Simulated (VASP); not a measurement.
A run of VASP 6.6.1 is set up as follows.

Contents of INCAR:

```
PREC = Accurate ; ENCUT = 520
EDIFF = 1E-7 ; ISMEAR = -1
SIGMA = 0.02 ; LREAL = Auto
LASPH = T ; NELM = 80
ALGO = Normal ; ISIF = 2
LWAVE = F ; LCHARG = F
GGA = PE ; NBANDS = 84
KPAR = 4
```

KPOINTS

```
regular mesh
0
Gamma
  6 6 4
```

The input POSCAR:

```
LiNbO3
1.0
    5.1374171224      0.0001791563     -0.0008829437
    2.5684974662      4.8600687865      0.0051513760
    0.0014465006      2.7055843537      8.4769651063
Li Nb O
4 4 12
Direct
    0.4404640398      0.1190768564      0.1468185027
    0.9404640677      0.1190778828      0.6468188705
    0.1904637122      0.6190788770      0.3968223457
    0.6904631488      0.6190788163      0.8968222626
    0.0174497001      0.9651127268      0.0058166611
    0.5174497605      0.9651130671      0.5058164578
    0.7674503412      0.4651127499      0.2558128047
    0.2674501580      0.4651132121      0.7558126256
    0.7390335849      0.7759670912      0.3655501084
    0.7908164616      0.7759727428      0.0597256673
    0.3061863690      0.7759684491      0.1867430393
    0.1832074368      0.2759665001      0.3097224698
    0.6678364745      0.2759698514      0.4367418728
    0.2390325891      0.7759673486      0.8655496937
    0.7349944364      0.2759723614      0.1155475104
    0.2908165332      0.7759733700      0.5597254859
    0.8061862308      0.7759686072      0.6867429060
    0.6832069170      0.2759665297      0.8097219858
    0.1678359997      0.2759703005      0.9367413839
    0.2349945587      0.2759726796      0.6155473261
```

Potentials or basis: VASP PAW PBE potentials, release 64 (Li_sv, Nb_sv, O).

Launch:

```console
$ cat potpaw_PBE.64/Li_sv/POTCAR potpaw_PBE.64/Nb_sv/POTCAR potpaw_PBE.64/O/POTCAR > POTCAR
$ mpirun -np 4 vasp_std > vasp.out
```

Question: Predict the largest force.

Answer: 0.116 eV/Å.

Question: Predict the band gap on the k mesh.

Answer: 3.58 eV.

Forces on the atoms (eV/Å):
```
Li  -0.001  0.006 -0.002
Li  -0.001  0.006 -0.002
Li   0.000  0.007 -0.003
Li   0.000  0.007 -0.003
Nb  -0.002  0.100 -0.033
Nb  -0.002  0.100 -0.033
Nb  -0.001  0.101 -0.032
Nb  -0.001  0.101 -0.032
O    0.079 -0.058 -0.058
O   -0.101 -0.046 -0.018
O    0.021 -0.005  0.114
O    0.103 -0.047 -0.022
O   -0.019 -0.001  0.109
O    0.079 -0.058 -0.058
O   -0.080 -0.057 -0.055
O   -0.101 -0.046 -0.018
O    0.021 -0.005  0.114
O    0.103 -0.047 -0.022
O   -0.019 -0.001  0.109
O   -0.080 -0.057 -0.055
```

 A k mesh can miss the band edges.

The PBE single point behind this (20 atoms in its input) needed 32 min on 4 MPI ranks of virtual AMD Turin. The host was shared with other jobs, which can slow a run.
